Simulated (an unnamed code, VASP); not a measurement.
Be16C in VASP and in the unnamed code

```
CELL_PARAMETERS angstrom
-2.29000 -3.96640 0.00000
3.43500 -1.98320 0.00000
0.00000 0.00000 7.17686
ATOMIC_POSITIONS crystal
Be 0.74984 0.53104 0.00814
Be 0.50650 0.33864 0.25705
Be 0.74985 0.49753 0.49410
Be 0.51975 0.32399 0.74191
Be 0.51982 0.00919 0.00889
Be 0.24987 0.83463 0.25669
Be 0.50654 0.99472 0.49364
Be 0.24990 0.84026 0.73052
Be 0.24982 0.49259 0.01997
Be 0.99319 0.33862 0.25705
Be 0.24986 0.49862 0.49398
Be 0.97999 0.32398 0.74187
Be 0.97986 0.00921 0.00890
Be 0.74984 0.83581 0.25664
Be 0.99320 0.99469 0.49364
Be 0.74987 0.80221 0.74266
C 0.24985 0.16624 0.87533
```

Alike in both runs: functional PBE; k mesh 5 × 6 × 4; occupations gaussian, width 0.05 eV; no spin polarisation.

The unnamed code relaxed the structure, and its values are those at the end. VASP's run is a single point on that final structure, the one shown.

```csv
,VASP,unnamed code
version,VASP 6.6.1,unnamed code
potentials or method,"VASP PAW PBE potentials, release 64 (Be, C)","scalar-relativistic, plane waves, PAW"
plane-wave cutoff (eV),520,420
valence electrons in the cell,36,36
```

|  | VASP | unnamed code | unnamed code less VASP |
| --- | --- | --- | --- |
| rms of the force components (eV/Å) | 0.006 | 0.004 | -0.0021 |

Cost of the runs:

- unnamed code: 57 s of wall time on 2 threads of an Arm Neoverse V1, started by `dft run input.yaml --threads 2 --pin off --max-ram 5120MiB --backend cpu --events-out ev --progress --plain --runs-dir out`.

Each run was timed once on a host shared with other jobs, which can slow it. The unnamed code's time covers its whole relaxation, of 7 steps. The unnamed code was a development build.
